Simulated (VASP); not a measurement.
Wanted: the native input for a VASP 6.6.1 run.

```
Task                   : relaxation of cell and atoms
Functional             : LDA
Potentials or basis    : VASP PAW LDA potentials, release 64 (Sr_sv)
Cutoff                 : 600 eV
k mesh                 : 14 × 14 × 14
Occupations            : fermi-dirac, width 0.05 eV
Spin                   : no spin polarisation
Target pressure        : 25 GPa
Dipole correction      : no
Further INCAR settings : ALGO = Normal; EDIFF = 1e-06; IBRION = 2; EDIFFG = -0.005; NSW = 60; ISIF = 3
```

The structure of Sr lies in POSCAR:

```
Sr
1.0
   -2.8039953685      2.8039953685      1.5421974527
    2.8039953685     -2.8039953685      1.5421974527
    2.8039953685      2.8039953685     -1.5421974527
Sr
2
Direct
   -0.3750000000     -0.1250000000     -0.2500000000
    0.3750000000      0.1250000000      0.2500000000
```

These files were run (other wordings do the same):

INCAR

```
ALGO     = Normal         # electronic algorithm
EDIFF    = 1E-6           # SCF threshold, eV
EDIFFG   = -0.005         # ionic threshold
ENCUT    = 600            # plane-wave cutoff, eV
IBRION   = 2              # ionic algorithm
ISIF     = 3              # what is computed and relaxed
ISMEAR   = -1             # smearing method
LASPH    = True           # aspherical terms in the spheres
LCHARG   = False          # write CHGCAR
LREAL    = False          # projectors in reciprocal space
LWAVE    = False          # write WAVECAR
NELM     = 60             # most SCF steps
NSW      = 60             # ionic steps
PREC     = Accurate       # precision mode
PSTRESS  = 250.0        
SIGMA    = 0.05           # smearing width, eV
```

KPOINTS

```
k-points
0
Gamma
  14 14 14
```

Potentials or basis: VASP PAW LDA potentials, release 64 (Sr_sv).

The run is started by

```console
$ cat potpaw_LDA.64/Sr_sv/POTCAR > POTCAR
$ mpirun -np 1 vasp_std > vasp.out
```

It gave:

- Relaxed volume: 23.80 Å³/atom
- Relaxed cell: a = 4.236 Å, b = 4.236 Å, c = 4.236 Å, α = 97.43°, β = 97.43°, γ = 137.86°
- Space group after relaxing (to 0.1 Å): I4_1/amd (No. 141)
- Energy change on relaxing (the run minimises the enthalpy): +68.4 meV/atom
- Ionic steps: 5
- Pressure after relaxing: 25.0 GPa
- Band gap on the k mesh: zero (bands 10 and 11 overlap by 1.45 eV)

Caveat: the cell is relaxed towards a set pressure, so the run minimises the enthalpy, not the energy.

It took 8.1 min on 1 thread of Intel Xeon 8481C, on a shared host, peak memory 0.32 GiB.
